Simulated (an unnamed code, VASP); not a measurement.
**S: VASP beside the unnamed code**

```xyz
32
Lattice="0.0000 6.1289 11.7769 4.9826 0.0000 11.7769 4.9826 6.1289 0.0000" Properties=species:S:1:pos:R:3 pbc="T T T"
S     3.2434    7.5047   14.7500
S     6.7218    4.7530   14.7500
S     3.2434    4.7530    8.8038
S     6.7218    7.5047    8.8038
S     9.2131    7.8175   14.6922
S     5.7347   10.5692   14.6922
S     9.2131   10.5692   20.6385
S     5.7347    7.8175   20.6385
S     4.0504    8.1382   16.5275
S     5.9148    4.1196   16.5275
S     4.0504    4.1196    7.0263
S     5.9148    8.1382    7.0263
S     8.4061    7.1840   12.9148
S     1.5591    5.0738   12.9148
S     8.4061    5.0738   10.6390
S     1.5591    7.1840   10.6390
S     4.7873    7.1339   13.4484
S     5.1779    5.1238   13.4484
S     4.7873    5.1238   10.1054
S     5.1779    7.1339   10.1054
S     7.6692    8.1883   15.9939
S     7.2786   10.1983   15.9939
S     7.6692   10.1983   19.3369
S     7.2786    8.1883   19.3369
S     4.0560    6.5740   17.8525
S     5.9092    5.6838   17.8525
S     4.0560    5.6838    5.7014
S     5.9092    6.5740    5.7014
S     3.4179    2.6194   11.5898
S     6.5473    9.6384   11.5898
S     3.4179    9.6384   11.9640
S     6.5473    2.6194   11.9640
```

Alike in both runs: functional LDA; k mesh 4 × 4 × 4; occupations gaussian, width 0.02 eV; no spin polarisation.

The unnamed code relaxed the structure, and its values are those at the end. VASP's run is a single point on that final structure, the one shown.

```csv
,VASP,unnamed code
version,VASP 6.6.1,unnamed code
potentials or method,"VASP PAW LDA potentials, release 64 (S)","scalar-relativistic, plane waves, PAW"
plane-wave cutoff (eV),520,420
valence electrons in the cell,192,192
```

|  | VASP | unnamed code | unnamed code less VASP |
| --- | --- | --- | --- |
| gap on the k mesh at the Fermi level (eV) | 1.65 | 1.60 | -0.043 |
| least direct gap on the mesh (eV) | 1.86 | 1.81 | -0.053 |
| pressure (GPa) | -0.6 | 0.0 | +0.57 |
| rms of the force components (eV/Å) | 0.069 | 0.001 | -0.0678 |

LDA's correlation is that of Perdew and Zunger in VASP and of Perdew and Wang (1992) in the unnamed code.

Time and hardware:

|  | VASP | unnamed code |
| --- | --- | --- |
| wall time | not given | 208 s |
| run on | 1 MPI rank | 8 threads |
| processor | AMD EPYC 7R13 (Zen 3) | Arm Neoverse V1 |
| GPUs | 1 NVIDIA H100 GPU | none |
| launch command | `mpirun -np 1 vasp_std > vasp.out` | `dft run input.yaml --threads 8 --pin off --max-ram 22528MiB --backend cpu --events-out ev --progress --plain --runs-dir out` |

Each run was timed once on a shared host, so it is rough. The unnamed code's time covers its whole relaxation, of 9 steps. The unnamed code was a development build.
